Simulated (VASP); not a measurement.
# PbF2 (Fm-3m) in VASP: further runs

Runs on PbF2. Level: r2SCAN. Tasks: relaxation of cell and atoms.

All numbers are computed with VASP 6.6.1; they aren't measurements. Logs are shortened: lines on timing, memory, paths and dates and some standing lists are left out, and cuts for length are marked.

### 1 The cell of the first run

It takes space group Fm-3m (No. 225, cubic). Conventional cell: a = 5.927 Å, b = 5.927 Å, c = 5.927 Å, α = 90.00°, β = 90.00°, γ = 90.00°. Within 3.4 Å of Pb (site symmetry m-3m) lie 8 F at 2.57 Å. Within 3.4 Å of F (site symmetry -43m) lie 4 Pb at 2.57 Å and 6 F at 2.96 Å.

### 2 Relaxation of cell and atoms, r2SCAN, target pressure 2 GPa, at which the enthalpy is minimised

POSCAR

```
PbF2
1.0
    0.0000000000      2.9636600000      2.9636600000
    2.9636600000      0.0000000000      2.9636600000
    2.9636600000      2.9636600000      0.0000000000
Pb F
1 2
Direct
    0.0000000000      0.0000000000      0.0000000000
    0.7500000000      0.7500000000      0.7500000000
    0.2500000000      0.2500000000      0.2500000000
```

INCAR.step1

```
PREC     = Accurate       # precision mode
ENCUT    = 660            # plane-wave cutoff, eV
ISMEAR   = -1             # smearing method
SIGMA    = 0.05           # smearing width, eV
LREAL    = False          # projectors in reciprocal space
LASPH    = True           # aspherical terms in the spheres
NELM     = 120            # most SCF steps
GGA      = PE             # functional
ALGO     = Normal         # electronic algorithm
EDIFF    = 1E-5           # SCF threshold, eV
LWAVE    = True           # write WAVECAR
LCHARG   = False          # write CHGCAR
GGA_COMPAT= False        
IBRION   = 2              # ionic algorithm
ISIF     = 3              # what is computed and relaxed
EDIFFG   = -0.005         # ionic threshold
NELMIN   = 4            
NSW      = 100            # ionic steps
```

INCAR.step2

```
PREC     = Accurate       # precision mode
ENCUT    = 660            # plane-wave cutoff, eV
EDIFF    = 1E-7           # SCF threshold, eV
ISMEAR   = -1             # smearing method
SIGMA    = 0.05           # smearing width, eV
LREAL    = False          # projectors in reciprocal space
LASPH    = True           # aspherical terms in the spheres
NELM     = 120            # most SCF steps
ALGO     = Normal         # electronic algorithm
ISIF     = 3              # what is computed and relaxed
LWAVE    = False          # write WAVECAR
LCHARG   = False          # write CHGCAR
METAGGA  = R2SCAN         # meta-GGA
LMIXTAU  = True         
IBRION   = 2              # ionic algorithm
NSW      = 60             # ionic steps
EDIFFG   = -0.01          # ionic threshold
PSTRESS  = 20.0         
ISTART   = 1            
GGA_COMPAT= False        
NELMIN   = 4
```

KPOINTS

```
regular mesh
0
Gamma
  8 8 8
```

Potentials or basis: VASP PAW PBE potentials, release 64 (Pb_d, F).

On the command line:

```sh
$ cat potpaw_PBE.64/Pb_d/POTCAR potpaw_PBE.64/F/POTCAR > POTCAR
$ cp INCAR.step1 INCAR
$ mpirun -np 1 vasp_std > vasp.out
$ cp INCAR.step2 INCAR
$ mpirun -np 1 vasp_std > vasp.out
```

OUTCAR:

```text
PREC = Accurate
   ENCUT = 660
   EDIFF = 1E-7
   ISMEAR = -1
   LREAL = False
   LASPH = True
   NELM = 120
   ISIF = 3
   METAGGA = R2SCAN
   IBRION = 2
   NSW = 60
   EDIFFG = -0.01
   PSTRESS = 20.0
   ISTART = 1
   NELMIN = 4

 ion  position               nearest neighbor table
   1  0.000  0.000  0.000-   2 2.57   2 2.57   2 2.57   3 2.57   3 2.57   3 2.57   3 2.57   2 2.57

   2  0.750  0.750  0.750-   1 2.57   1 2.57   1 2.57   1 2.57
   3  0.250  0.250  0.250-   1 2.57   1 2.57   1 2.57   1 2.57

  LATTYP: Found a face centered cubic cell.
 ALAT       =     5.9273200000

  Lattice vectors:

 A1 = (   0.0000000000,   2.9636600000,   2.9636600000)
 A2 = (   2.9636600000,   0.0000000000,   2.9636600000)
 A3 = (   2.9636600000,   2.9636600000,   0.0000000000)

Analysis of symmetry for initial positions (statically):
=====================================================================
 Subroutine PRICEL returns:
 Original cell was already a primitive cell.

 Routine SETGRP: Setting up the symmetry group for a
 face centered cubic supercell.

 Subroutine GETGRP returns: Found 48 space group operations
 (whereof 48 operations were pure point group operations)
 out of a pool of 48 trial point group operations.

The static configuration has the point symmetry O_h .

Analysis of symmetry for dynamics (positions and initial velocities):
=====================================================================
 Subroutine PRICEL returns:
 Original cell was already a primitive cell.

 Routine SETGRP: Setting up the symmetry group for a
 face centered cubic supercell.

 Subroutine GETGRP returns: Found 48 space group operations
 (whereof 48 operations were pure point group operations)
 out of a pool of 48 trial point group operations.

The dynamic configuration has the point symmetry O_h .

 Subroutine INISYM returns: Found 48 space group operations
 (whereof 48 operations are pure point group operations),
 and found     1 'primitive' translations

----------------------------------------------------------------------------------------

                                     Primitive cell

  volume of cell :      52.0613

  direct lattice vectors                    reciprocal lattice vectors
     0.000000000  2.963660000  2.963660000    -0.168710311  0.168710311  0.168710311
     2.963660000  0.000000000  2.963660000     0.168710311 -0.168710311  0.168710311
     2.963660000  2.963660000  0.000000000     0.168710311  0.168710311 -0.168710311

  length of vectors
     4.191248166  4.191248166  4.191248166     0.292214830  0.292214830  0.292214830

  position of ions in fractional coordinates (direct lattice)
     0.000000000  0.000000000  0.000000000
     0.750000000  0.750000000  0.750000000
     0.250000000  0.250000000  0.250000000

  ion indices of the primitive-cell ions
   primitive index   ion index
                 1           1
                 2           2
                 3           3

----------------------------------------------------------------------------------------

 KPOINTS: regular mesh

Automatic generation of k-mesh.
 Grid dimensions read from file:
 generate k-points for:    8    8    8

 Generating k-lattice:

  Cartesian coordinates                     Fractional coordinates (reciprocal lattice)
    -0.021088789  0.021088789  0.021088789     0.125000000  0.000000000  0.000000000
     0.021088789 -0.021088789  0.021088789     0.000000000  0.125000000  0.000000000
     0.021088789  0.021088789 -0.021088789     0.000000000  0.000000000  0.125000000

  Length of vectors
     0.036526854  0.036526854  0.036526854

  Shift w.r.t. Gamma in fractional coordinates (k-lattice)
     0.000000000  0.000000000  0.000000000

 Subroutine IBZKPT returns following result:
 ===========================================

 Found     29 irreducible k-points:

 Following reciprocal coordinates:
            Coordinates               Weight
  0.000000  0.000000  0.000000      1.000000
  0.125000  0.000000  0.000000      8.000000
  0.250000  0.000000  0.000000      8.000000
  0.375000  0.000000  0.000000      8.000000
  0.500000  0.000000  0.000000      4.000000
  0.125000  0.125000  0.000000      6.000000
[... 16 lines left out ...]
  0.500000  0.250000  0.125000     48.000000
 -0.375000  0.250000  0.125000     24.000000
 [... further k-points ...]
   k-points           NKPTS =     29   k-points in BZ     NKDIM =     29   number of bands    NBANDS=     18
   number of dos      NEDOS =    301   number of ions     NIONS =      3
   total plane-waves  NPLWV =  46656
   dimension x,y,z NGX =    36 NGY =   36 NGZ =   36
   dimension x,y,z NGXF=    72 NGYF=   72 NGZF=   72
   ions per type =               1   2
   NGX,Y,Z   is equivalent  to a cutoff of  14.28, 14.28, 14.28 a.u.
   NGXF,Y,Z  is equivalent  to a cutoff of  28.56, 28.56, 28.56 a.u.
 SYSTEM =  unknown system
   PREC   = accura    normal or accurate (medium, high low for compatibility)
   ISTART =      1    job   : 0-new  1-cont  2-samecut
   ICHARG =      0    charge: 1-file 2-atom 10-const
   ISPIN  =      1    spin polarized calculation?
   LNONCOLLINEAR =      F non collinear calculations
   LSORBIT =      F    spin-orbit coupling
   LASPH  =      T    aspherical Exc in radial PAW
   ENCUT  =  660.0 eV  48.51 Ry    6.96 a.u.   8.78  8.78  8.78*2*pi/ulx,y,z
   NELM   =    120;   NELMIN=  4; NELMDL=  0     # of ELM steps
   EDIFF  = 0.1E-06   stopping-criterion for ELM
   LREAL  =      F    real-space projection
   EDIFFG = -.1E-01   stopping-criterion for IOM
   NSW    =     60    number of steps for IOM
   IBRION =      2    ionic relax: 0-MD 1-quasi-New 2-CG
   NFREE  =      1    steps in history (QN), initial steepest desc. (CG)
   ISIF   =      3    stress and relaxation
   ISYM   =      2    0-nonsym 1-usesym 2-fastsym
   POTIM  = 0.5000    time-step for ionic-motion
   TEBEG  =    0.0;   TEEND  =   0.0 temperature during run
   PSTRESS=   20.0 pullay stress
   NELECT =      28.0000    total number of electrons
   NUPDOWN=      -1.0000    fix difference up-down
   EMIN   =  10.00;   EMAX   =-10.00  energy-range for DOS
   EFERMI =   0.00;   METHOD = LEGACY
   ISMEAR =    -1;   SIGMA  =   0.05  broadening in eV -4-tet -1-fermi 0-gaus
   EFERMI_NEDOS =   21; number of points for ismear=-14 and -15
   IALGO  =     38    algorithm
   IMIX   =      4    mixing-type and parameters
     AMIX     =   0.40;   BMIX     =  1.00
     AMIX_MAG =   1.60;   BMIX_MAG =  1.00
  volume/ion in A,a.u.               =      17.35       117.11
  Fermi-wavevector in a.u.,A,eV,Ry     =   1.331340  2.515869 24.115883  1.772467
  Thomas-Fermi vector in A             =   2.460359
   LORBIT       =      0    0 simple, 1 ext, 2 COOP (PROOUT), +10 PAW based schemes
   METAGGA = R2SCAN    functional components
   LHFCALC =     F    Hartree Fock is set to
   AEXX    =    0.0000 exact exchange contribution
   IVDW    =     0    specifies the selected vdW correction
   LEPSILON=     F    determine dielectric tensor
   LRPA    =     F    only Hartree local field effects (RPA)
 conjugate gradient relaxation of ions
 non-spin polarized calculation
  energy-cutoff  :      660.00
  volume of cell :       52.06
 maximum number of plane-waves:      2044
   NGX = 17   NGY = 17   NGZ = 17

--------------------------------------- Ionic step        1  -------------------------------------------

 number of electron      28.0000008 magnetization

 Free energy of the ion-electron system (eV)
  ---------------------------------------------------
  ext. energy  EPLUGINS =         0.00000000
  ---------------------------------------------------
  free energy    TOTEN  =       -70.16931314 eV

  energy without entropy =      -70.16931314  energy(sigma->0) =      -70.16931314

------------------------ aborting loop because EDIFF is reached ----------------------------------------

  FORCE on cell =-STRESS in cart. coord.  units (eV):
  Direction    XX          YY          ZZ          XY          YZ          ZX
  --------------------------------------------------------------------------------------
  -------------------------------------------------------------------------------------
  Total       -0.1320951     -0.1320951     -0.1320951      0.0000000      0.0000000      0.0000000
  in kB       -4.0652028     -4.0652028     -4.0652028      0.0000000      0.0000000      0.0000000
  external PRESSURE =     -24.0652028 kB  Pullay stress =      20.0000000 kB
[... 63 lines left out ...]
  enthalpy is  TOTEN    =       -69.5299143446 eV   P V=        0.6256724795

--------------------------------------- Ionic step        3  -------------------------------------------

 number of electron      28.0000009 magnetization

 Free energy of the ion-electron system (eV)
  ---------------------------------------------------
  ext. energy  EPLUGINS =         0.00000000
  ---------------------------------------------------
  free energy    TOTEN  =       -70.16216465 eV

  energy without entropy =      -70.16216465  energy(sigma->0) =      -70.16216465

 E-fermi :   3.0567     XC(G=0): -10.1675

 val. band max:        1.8854580304   @ k =  -0.2500   0.5000   0.2500
 cond. band min:       6.8083703294   @ k =   0.5000   0.5000   0.0000
 fundamental gap:      4.9229122990
 Fermi energy:         3.0566659964

 k-point     1 :       0.0000    0.0000    0.0000
  band No.  band energies     occupation
      1     -20.7598      2.00000
      2     -20.1210      2.00000
      3     -13.0287      2.00000
      4     -13.0287      2.00000
      5     -13.0287      2.00000
      6     -12.9650      2.00000
[... 10 lines left out ...]
     17       9.2078      0.00000
     18      12.6297      0.00000
[... 466 lines left out ...]
      2     -20.4044      2.00000
      3     -12.9901      2.00000
      4     -12.9816      2.00000
      5     -12.9381      2.00000
      6     -12.9059      2.00000
[... 10 lines left out ...]
     17      10.2570      0.00000
     18      13.1020      0.00000

 [... further k-points ...]

------------------------ aborting loop because EDIFF is reached ----------------------------------------

  FORCE on cell =-STRESS in cart. coord.  units (eV):
  Direction    XX          YY          ZZ          XY          YZ          ZX
  --------------------------------------------------------------------------------------
  -------------------------------------------------------------------------------------
  Total        0.6318412      0.6318412      0.6318412     -0.0000000     -0.0000000      0.0000000
  in kB       20.0212080     20.0212080     20.0212080     -0.0000000     -0.0000000      0.0000000
  external PRESSURE =       0.0212080 kB  Pullay stress =      20.0000000 kB
[... 18 lines left out ...]
  FREE ENERGIE OF THE ION-ELECTRON SYSTEM (eV)
  ---------------------------------------------------
  free  energy   TOTEN  =       -70.1621646475 eV

  energy  without entropy=      -70.1621646474  energy(sigma->0) =      -70.16216465

  enthalpy is  TOTEN    =       -69.5309927365 eV   P V=        0.6311719109

 reached required accuracy - stopping structural energy minimisation
```

It took 17 min on 1 thread of Oxide Virtual Turin-like, shared host; peak memory 0.2 GiB.

What came out:

* Free energy: -70.1622 eV
* Relaxed volume: 16.85 Å³/atom
* Relaxed cell: a = 4.151 Å, b = 4.151 Å, c = 4.151 Å, α = 60.00°, β = 60.00°, γ = 60.00°
* Space group after relaxing (to 0.1 Å): Fm-3m (No. 225)
* Energy change on relaxing (the run minimises the enthalpy): +2.4 meV/atom
* Ionic steps: 3
* Pressure after relaxing: 2.0 GPa
* Band gap on the k mesh: 4.92 eV (least direct gap 5.07 eV)

Step by step:
| step | energy change (eV) | largest force (eV/Å) | pressure (GPa) | volume (Å³) |
| --- | --- | --- | --- | --- |
| 1 | 0.0000 | 0.0000 | -0.41 | 52.06 |
| 2 | 0.0137 | 0.0000 | 2.79 | 50.12 |
| 3 | 0.0071 | 0.0000 | 2.00 | 50.56 |

Final structure:
```xyz
3
Lattice="0.0000 2.9349 2.9349 2.9349 0.0000 2.9349 2.9349 2.9349 0.0000" Properties=species:S:1:pos:R:3 pbc="T T T"
Pb    0.0000    0.0000    0.0000
F     4.4024    4.4024    4.4024
F     1.4675    1.4675    1.4675
```

Caveat: the cell is relaxed towards a set pressure, so the run minimises the enthalpy, not the energy; the PAW data sets were made with another functional, which shifts forces and pressure a little; spin-orbit coupling is left out, which moves the levels of the heavy elements.

### 3 Relaxation of cell and atoms, r2SCAN, target pressure 5 GPa, at which the enthalpy is minimised

POSCAR is that of step 2.

INCAR.step1

```
PREC = Accurate ; ENCUT = 660
ISMEAR = -1 ; SIGMA = 0.05
LREAL = False ; LASPH = True
NELM = 120 ; GGA = PE
ALGO = Normal ; EDIFF = 1E-5
LWAVE = True ; LCHARG = False
GGA_COMPAT = False ; IBRION = 2
ISIF = 3 ; EDIFFG = -0.005
NELMIN = 4 ; NSW = 100
```

INCAR.step2

```
PREC = Accurate ; ENCUT = 660
EDIFF = 1E-7 ; ISMEAR = -1
SIGMA = 0.05 ; LREAL = False
LASPH = True ; NELM = 120
ALGO = Normal ; ISIF = 3
LWAVE = False ; LCHARG = False
METAGGA = R2SCAN ; LMIXTAU = True
IBRION = 2 ; NSW = 60
EDIFFG = -0.01 ; PSTRESS = 50.0
ISTART = 1 ; GGA_COMPAT = False
NELMIN = 4
```

KPOINTS is that of step 2.

Potentials or basis: VASP PAW PBE potentials, release 64 (Pb_d, F).

On the command line:

```sh
$ cat potpaw_PBE.64/Pb_d/POTCAR potpaw_PBE.64/F/POTCAR > POTCAR
$ cp INCAR.step1 INCAR
$ mpirun -np 1 vasp_std > vasp.out
$ cp INCAR.step2 INCAR
$ mpirun -np 1 vasp_std > vasp.out
```

Wall time 18 min (1 thread of Oxide Virtual Turin-like, shared host); peak memory 0.2 GiB.

The run converged. Its results:

| Item | Value |
| --- | --- |
| Free energy | -70.1283 eV |
| Relaxed volume | 16.33 Å³/atom |
| Relaxed cell | a = 4.107 Å, b = 4.107 Å, c = 4.107 Å, α = 60.00°, β = 60.00°, γ = 60.00° |
| Space group after relaxing (to 0.1 Å) | Fm-3m (No. 225) |
| Energy change on relaxing (the run minimises the enthalpy) | +13.7 meV/atom |
| Ionic steps | 3 |
| Pressure after relaxing | 5.0 GPa |
| Band gap on the k mesh | 4.90 eV (least direct gap 5.06 eV) |

Step by step:
```tsv
step	energy change (eV)	largest force (eV/Å)	pressure (GPa)	volume (Å³)
1	0.0000	0.0000	-0.41	52.06
2	0.0892	0.0000	7.72	47.77
3	0.0411	0.0000	5.00	48.99
```

Final structure:
```
CELL_PARAMETERS angstrom
0.00000 2.90422 2.90422
2.90422 0.00000 2.90422
2.90422 2.90422 0.00000
ATOMIC_POSITIONS crystal
Pb 0.00000 0.00000 0.00000
F 0.75000 0.75000 0.75000
F 0.25000 0.25000 0.25000
```

Levels at points of the mesh, in eV from the valence-band top:
| k point | band 10 | band 11 | band 12 | band 13 | band 14 | band 15 | band 16 | band 17 | band 18 |
| --- | --- | --- | --- | --- | --- | --- | --- | --- | --- |
| (0.00, 0.00, 0.00) | -3.10 | -3.10 | -2.58 | -2.58 | -2.58 | 7.33 | 7.33 | 7.33 | 10.80 |
| (0.50, 0.00, 0.00) | -3.33 | -3.33 | -2.75 | -2.75 | -0.10 | 5.33 | 8.42 | 8.42 | 13.55 |
| (0.50, 0.50, 0.00) | -4.27 | -2.13 | -2.12 | -2.12 | -0.15 | 4.90 | 8.66 | 8.66 | 8.90 |

Caveat: the cell is relaxed towards a set pressure, so the run minimises the enthalpy, not the energy; the PAW data sets were made with another functional, which shifts forces and pressure a little; spin-orbit coupling is left out, which moves the levels of the heavy elements.

### 4 Relaxation of cell and atoms, r2SCAN, target pressure 10 GPa, at which the enthalpy is minimised

POSCAR is that of step 3.

INCAR.step1

```
SYSTEM = PbF2
PREC = Accurate
ENCUT = 660
ISMEAR = -1
SIGMA = 0.05
LREAL = .False.
LASPH = .True.
NELM = 120
GGA = PE
ALGO = Normal
EDIFF = 1E-5
LWAVE = .True.
LCHARG = .False.
GGA_COMPAT = .False.
IBRION = 2
ISIF = 3
EDIFFG = -0.005
NELMIN = 4
NSW = 100
```

INCAR.step2

```
SYSTEM = PbF2
PREC = Accurate
ENCUT = 660
EDIFF = 1E-7
ISMEAR = -1
SIGMA = 0.05
LREAL = .False.
LASPH = .True.
NELM = 120
ALGO = Normal
ISIF = 3
LWAVE = .False.
LCHARG = .False.
METAGGA = R2SCAN
LMIXTAU = .True.
IBRION = 2
NSW = 60
EDIFFG = -0.01
PSTRESS = 100.0
ISTART = 1
GGA_COMPAT = .False.
NELMIN = 4
```

KPOINTS

```
regular mesh
0
Gamma
  8 8 8
  0 0 0
```

On the command line:

```sh
$ cat potpaw_PBE.64/Pb_d/POTCAR potpaw_PBE.64/F/POTCAR > POTCAR
$ cp INCAR.step1 INCAR
$ mpirun -np 1 vasp_std > vasp.out
$ cp INCAR.step2 INCAR
$ mpirun -np 1 vasp_std > vasp.out
```

Wall time 17 min (1 thread of Oxide Virtual Turin-like, shared host); peak memory 0.21 GiB.

Results (log left out):

```
Free energy                                                : -70.0316 eV
Relaxed volume                                             : 15.63 Å³/atom
Relaxed cell                                               : a = 4.048 Å, b = 4.048 Å, c = 4.048 Å, α = 60.00°, β = 60.00°, γ = 60.00°
Space group after relaxing (to 0.1 Å)                      : Fm-3m (No. 225)
Energy change on relaxing (the run minimises the enthalpy) : +45.9 meV/atom
Ionic steps                                                : 3
Pressure after relaxing                                    : 9.9 GPa
Band gap on the k mesh                                     : 4.87 eV (least direct gap 5.03 eV)
```

The path:
```csv
step,energy change (eV),largest force (eV/Å),pressure (GPa),volume (Å³)
1,0.0000,0.0000,-0.41,52.06
2,0.3916,0.0000,18.91,44.02
3,0.1377,0.0000,9.94,46.89
```

Final structure:
```yaml
crystal:
  lattice:
    - [0.00000, 2.86210, 2.86210]
    - [2.86210, 0.00000, 2.86210]
    - [2.86210, 2.86210, 0.00000]
  atoms:
    - { symbol: Pb, position: [0.00000, 0.00000, 0.00000] }
    - { symbol: F, position: [0.75000, 0.75000, 0.75000] }
    - { symbol: F, position: [0.25000, 0.25000, 0.25000] }
```

Levels at points of the mesh, in eV from the valence-band top:
```
           k point  band 11  band 12  band 13  band 14  band 15  band 16  band 17  band 18
(0.00, 0.00, 0.00)    -3.44    -2.92    -2.92    -2.92     7.33     7.33     7.33    10.86
(0.50, 0.00, 0.00)    -3.72    -3.08    -3.08    -0.13     5.26     8.53     8.53    13.61
(0.50, 0.50, 0.00)    -2.45    -2.42    -2.42    -0.16     4.87     8.75     8.80     8.80
```

Caveat: the cell is relaxed towards a set pressure, so the run minimises the enthalpy, not the energy; the PAW data sets were made with another functional, which shifts forces and pressure a little; spin-orbit coupling is left out, which moves the levels of the heavy elements. r2SCAN opens gaps a little over a GGA but as a rule still falls short of measured ones.

### 5 Summary

```csv
cell,gap on the mesh (eV),pressure (GPa)
relaxed to 2 GPa,4.92,2.0
relaxed to 5 GPa,4.90,5.0
relaxed to 10 GPa,4.87,9.9
```

Alike in all rows: task relaxation of cell and atoms; level r2SCAN; potentials or basis VASP PAW PBE potentials, release 64 (Pb_d, F); no spin polarisation; k mesh 8 × 8 × 8; cutoff (eV) 660; smearing fermi-dirac 0.05 eV.

Caveats: the cell is relaxed towards a set pressure, so the run minimises the enthalpy, not the energy; the PAW data sets were made with another functional, which shifts forces and pressure a little; spin-orbit coupling is left out, which moves the levels of the heavy elements.

Absolute energies hang on the potentials; compare differences alone.
